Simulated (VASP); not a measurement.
# VCrC2 (R-3m) in VASP: notebook, part 2 of 2

VASP 6.6.1. Earlier steps stand in the parts before.

## Step 3: Single point, PBEsol, collinear spin, ferrimagnetic start

INCAR

```
SYSTEM = VCrC2
PREC = Accurate ; ENCUT = 600
EDIFF = 1E-6 ; ISMEAR = -1
SIGMA = 0.05 ; LREAL = .FALSE.
LASPH = .TRUE. ; NELM = 200
ALGO = Normal ; ISIF = 2
LWAVE = .FALSE. ; LCHARG = .TRUE.
ISPIN = 2 ; MAGMOM = 3 -2 0 0
LORBIT = 11 ; LMAXMIX = 4
GGA = PS ; LELF = .TRUE.
LVHAR = .TRUE. ; NBANDS = 28
GGA_COMPAT = .FALSE.
```

KPOINTS

```
regular mesh
0
G
  11 11 11
  0 0 0
```

POSCAR

```
VCrC2
1.0
    1.4606320425      0.8432963029      4.7393853233
   -1.4606320425      0.8432963029      4.7393853233
    0.0000000000     -1.6865926058      4.7393853233
Cr V C
1 1 2
Direct
    0.5000000000      0.5000000000      0.5000000000
    0.0000000000      0.0000000000      0.0000000000
    0.2487590000      0.2487590000      0.2487590000
    0.7512410000      0.7512410000      0.7512410000
```

Potentials or basis: VASP PAW PBE potentials, release 64 (Cr_pv, V_sv, C).

Command:

```
$ cat potpaw_PBE.64/Cr_pv/POTCAR potpaw_PBE.64/V_sv/POTCAR potpaw_PBE.64/C/POTCAR > POTCAR
$ mpirun -np 1 vasp_std > vasp.out
```

OUTCAR:

```text
SYSTEM = VCrC2
   PREC = Accurate
   ENCUT = 600
   EDIFF = 1E-6
   ISMEAR = -1
   LREAL = .FALSE.
   LASPH = .TRUE.
   NELM = 200
   ISIF = 2
   ISPIN = 2
   LORBIT = 11
   GGA = PS

 ion  position               nearest neighbor table
   1  0.500  0.500  0.500-   3 2.05   4 2.05   3 2.05   3 2.05   4 2.05   4 2.05   2 2.91   2 2.91
                             2 2.91   2 2.91   2 2.91   2 2.91
   2  0.000  0.000  0.000-   4 2.07   3 2.07   4 2.07   4 2.07   3 2.07   3 2.07   1 2.91   1 2.91
                             1 2.91   1 2.91   1 2.91   1 2.91
   3  0.249  0.249  0.249-   1 2.05   1 2.05   1 2.05   2 2.07   2 2.07   2 2.07
   4  0.751  0.751  0.751-   1 2.05   1 2.05   1 2.05   2 2.07   2 2.07   2 2.07

  LATTYP: Found a trigonal (rhomboedric) cell.
 ALAT       =     5.0305434956
 COS(alpha) =     0.8313905832

  Lattice vectors:

 A1 = (   1.4606320425,   0.8432963029,   4.7393853233)
 A2 = (  -1.4606320425,   0.8432963029,   4.7393853233)
 A3 = (   0.0000000000,  -1.6865926058,   4.7393853233)

Analysis of symmetry for initial positions (statically):
=====================================================================
 Subroutine PRICEL returns:
 Original cell was already a primitive cell.

 Routine SETGRP: Setting up the symmetry group for a
 trigonal (rhombohedral) supercell.

 Subroutine GETGRP returns: Found 12 space group operations
 (whereof 12 operations were pure point group operations)
 out of a pool of 12 trial point group operations.

The static configuration has the point symmetry D_3d.

Analysis of symmetry for dynamics (positions and initial velocities):
=====================================================================
 Subroutine PRICEL returns:
 Original cell was already a primitive cell.

 Routine SETGRP: Setting up the symmetry group for a
 trigonal (rhombohedral) supercell.

 Subroutine GETGRP returns: Found 12 space group operations
 (whereof 12 operations were pure point group operations)
 out of a pool of 12 trial point group operations.

The dynamic configuration has the point symmetry D_3d.

Analysis of structural, dynamic, and magnetic symmetry:
[... 160 lines left out ...]
  energy without entropy =      -39.94521412  energy(sigma->0) =      -39.95934294

 E-fermi :  10.9953     XC(G=0): -13.7251

 val. band max:       10.9909144485   @ k =  -0.4545   0.2727   0.2727
 cond. band min:      11.0023756039   @ k =   0.4545   0.3636   0.2727
 fundamental gap:      0.0114611554
 Fermi energy:        10.9952675565

 spin component 1

 k-point     1 :       0.0000    0.0000    0.0000
  band No.  band energies     occupation
      1     -53.7359      1.00000
      2     -32.7176      1.00000
      3     -32.6337      1.00000
      4     -32.6337      1.00000
      5     -27.7860      1.00000
      6     -27.5177      1.00000
[... 733 lines left out ...]
     27      23.2476      0.00000
     28      23.5568      0.00000

 [... further k-points ...]

 spin component 2

 k-point     1 :       0.0000    0.0000    0.0000
  band No.  band energies     occupation
      1     -53.7341      1.00000
      2     -32.6435      1.00000
      3     -32.5716      1.00000
      4     -32.5716      1.00000
      5     -27.7835      1.00000
      6     -27.5162      1.00000
[... 733 lines left out ...]
     27      23.2496      0.00000
     28      23.5626      0.00000

 [... further k-points ...]
[... 5 lines left out ...]
  --------------------------------------------------------------------------------------
  -------------------------------------------------------------------------------------
  Total       -2.5410150     -2.5410150     -2.5760696      0.0000000      0.0000000      0.0000000
  in kB     -116.2314162   -116.2314162   -117.8348835      0.0000000      0.0000000      0.0000000
  external PRESSURE =    -116.7659053 kB  Pullay stress =       0.0000000 kB

 VOLUME and BASIS-vectors are now :
 -----------------------------------------------------------------------------
  energy-cutoff  :      600.00
  volume of cell :       35.03
      direct lattice vectors                 reciprocal lattice vectors
     1.460632042  0.843296303  4.739385323     0.342317562  0.197637137  0.070332609
    -1.460632042  0.843296303  4.739385323    -0.342317562  0.197637137  0.070332609
     0.000000000 -1.686592606  4.739385323     0.000000000 -0.395274273  0.070332609

 POSITION                                       TOTAL-FORCE (eV/Angst)
 -----------------------------------------------------------------------------------
      0.00000      0.00000      7.10908         0.000000      0.000000     -0.000000
      0.00000      0.00000      0.00000         0.000000      0.000000     -0.000000
      0.00000      0.00000      3.53689         0.000000      0.000000     -0.004949
      0.00000      0.00000     10.68126         0.000000     -0.000000      0.004949
 -----------------------------------------------------------------------------------
    total drift:                                0.000000      0.000000      0.000000

  FREE ENERGIE OF THE ION-ELECTRON SYSTEM (eV)
  ---------------------------------------------------
  free  energy   TOTEN  =       -39.9734717593 eV

  energy  without entropy=      -39.9452141162  energy(sigma->0) =      -39.95934294

 total charge

# of ion       s       p       d       tot
------------------------------------------
    1        0.329   6.453   4.334  11.116
    2        2.267   6.330   3.193  11.789
    3        0.885   1.512   0.000   2.397
    4        0.885   1.512   0.000   2.397
--------------------------------------------------
tot          4.366  15.808   7.526  27.700

 magnetization (x)

# of ion       s       p       d       tot
------------------------------------------
    1        0.000   0.000   0.062   0.062
    2       -0.000  -0.000   0.002   0.001
    3       -0.000  -0.002   0.000  -0.002
    4       -0.000  -0.002   0.000  -0.002
--------------------------------------------------
tot         -0.000  -0.004   0.063   0.059
```

OSZICAR:

```text
N       E                     dE             d eps       ncg     rms          rms(c)
DAV:   1     0.363405359804E+03    0.36341E+03   -0.18338E+04 16368   0.150E+03
DAV:   2    -0.284206303312E+02   -0.39183E+03   -0.36885E+03 16508   0.445E+02
DAV:   3    -0.504121913250E+02   -0.21992E+02   -0.21282E+02 17940   0.108E+02
DAV:   4    -0.508510846539E+02   -0.43889E+00   -0.43663E+00 18472   0.149E+01
DAV:   5    -0.508584605453E+02   -0.73759E-02   -0.73339E-02 19448   0.193E+00    0.465E+01
DAV:   6    -0.483056022662E+02    0.25529E+01   -0.56952E+01 18700   0.831E+01    0.317E+01
DAV:   7    -0.507320974879E+02   -0.24265E+01   -0.47633E+01 18392   0.862E+01    0.306E+01
DAV:   8    -0.408407562407E+02    0.98913E+01   -0.20484E+01 18304   0.439E+01    0.133E+01
DAV:   9    -0.400562765909E+02    0.78448E+00   -0.14268E+00 17520   0.114E+01    0.491E+00
DAV:  10    -0.399823937095E+02    0.73883E-01   -0.14366E-01 18396   0.334E+00    0.260E+00
DAV:  11    -0.399739852789E+02    0.84084E-02   -0.17835E-02 17784   0.118E+00    0.110E+00
DAV:  12    -0.399736060065E+02    0.37927E-03   -0.72099E-03 18588   0.517E-01    0.193E-01
DAV:  13    -0.399734757504E+02    0.13026E-03   -0.53169E-04 17976   0.169E-01    0.840E-02
DAV:  14    -0.399734712244E+02    0.45260E-05   -0.12985E-04 18620   0.678E-02    0.347E-02
DAV:  15    -0.399734717593E+02   -0.53490E-06   -0.75814E-06 17760   0.196E-02
   1 F= -.39973472E+02 E0= -.39959343E+02  d E =-.282576E-01  mag=     0.0582
```

stdout:

```text
POSCAR found type information on POSCAR CrV C
 POSCAR found :  3 types and       4 ions
 scaLAPACK will be used
 -----------------------------------------------------------------------------
|                                                                             |
|                                                                             |
|     You enforced a specific xc type in the INCAR file but a different       |
|     I HOPE YOU KNOW WHAT YOU ARE DOING!                                     |
|                                                                             |
 -----------------------------------------------------------------------------

 LDA part: xc-table for (Slater+PW92), standard interpolation
 POSCAR, INCAR and KPOINTS ok, starting setup
 FFT: planning ... GRIDC
 FFT: planning ... GRID_SOFT
 FFT: planning ... GRID
 WAVECAR not read
 entering main loop
```

Run time: 12 min. Hardware: 1 thread of Oxide Virtual Turin-like, shared host; peak memory 0.45 GiB.

Results:

```
Free energy                                           : -39.9735 eV
Pressure                                              : -11.7 GPa
Largest force                                         : 0.005 eV/Å
Net moment                                            : 0.06 μB per cell
Site moments                                          : Cr +0.06; V +0.00; C -0.00 μB
Valence electrons inside the program's atomic spheres : Cr 11.12; V 11.79; C 2.40
```

Forces in eV/Å, atoms in the order of the input:
```
Cr   0.000  0.000  0.000
V    0.000  0.000  0.000
C    0.000  0.000 -0.005
C    0.000  0.000  0.005
```

Caveat: the cell stands under tension; an empty level that is flat over the whole mesh can mark a ghost state of the potentials, or a narrow d or f band; the PAW data sets were made with another functional, which shifts forces and pressure a little.

## Step 4: Single point, PBEsol, collinear spin, ferrimagnetic start

INCAR

```
PREC = Accurate
ENCUT = 600
EDIFF = 1E-6
ISMEAR = -1
SIGMA = 0.05
LREAL = F
LASPH = T
NELM = 200
ALGO = Normal
ISIF = 2
LWAVE = F
LCHARG = F
ISPIN = 2
MAGMOM = 3 -1 0 0
LORBIT = 11
LMAXMIX = 4
GGA = PS
NBANDS = 28
GGA_COMPAT = F
```

KPOINTS

```
Automatic mesh
0
Gamma
  11 11 11
```

POSCAR is that of step 3.

Command:

```
$ cat potpaw_PBE.64/Cr_pv/POTCAR potpaw_PBE.64/V_sv/POTCAR potpaw_PBE.64/C/POTCAR > POTCAR
$ mpirun -np 1 vasp_std > vasp.out
```

Run time: 23 min. Hardware: 1 thread of Oxide Virtual Turin-like, shared host; peak memory 0.47 GiB.

Results (log left out):

```yaml
Free_energy: -39.9735 eV
Pressure: -11.6 GPa
Net_moment: 0.00 μB per cell
Valence_electrons_inside_the_program's_atomic_spheres: Cr 11.12; V 11.79; C 2.40
```

Forces on the atoms (eV/Å):
```
Cr   0.000  0.000  0.000
V    0.000  0.000  0.000
C    0.000  0.000 -0.003
C    0.000  0.000  0.003
```

Stress tensor (GPa, compression positive):
```
-11.59   0.00   0.00
  0.00 -11.59   0.00
  0.00   0.00 -11.71
```

Levels at points of the mesh, in eV from the Fermi level:
Spin up:
```csv
k point,band 14,band 15,band 16,band 17,band 18,band 19,band 20,band 21
"(0.00, 0.00, 0.00)",-1.48,-1.40,-0.53,-0.53,0.70,0.70,0.95,0.95
```
Spin down:
| k point | band 13 | band 14 | band 15 | band 16 | band 17 | band 18 | band 19 | band 20 | band 21 | band 22 |
| --- | --- | --- | --- | --- | --- | --- | --- | --- | --- | --- |
| (0.00, 0.00, 0.00) | -1.48 | -1.48 | -1.40 | -0.53 | -0.53 | 0.70 | 0.70 | 0.95 | 0.95 | 1.03 |

Caveat: the cell stands under tension; an empty level that is flat over the whole mesh can mark a ghost state of the potentials, or a narrow d or f band; the moments typed at the start vanished in this run; the PAW data sets were made with another functional, which shifts forces and pressure a little.
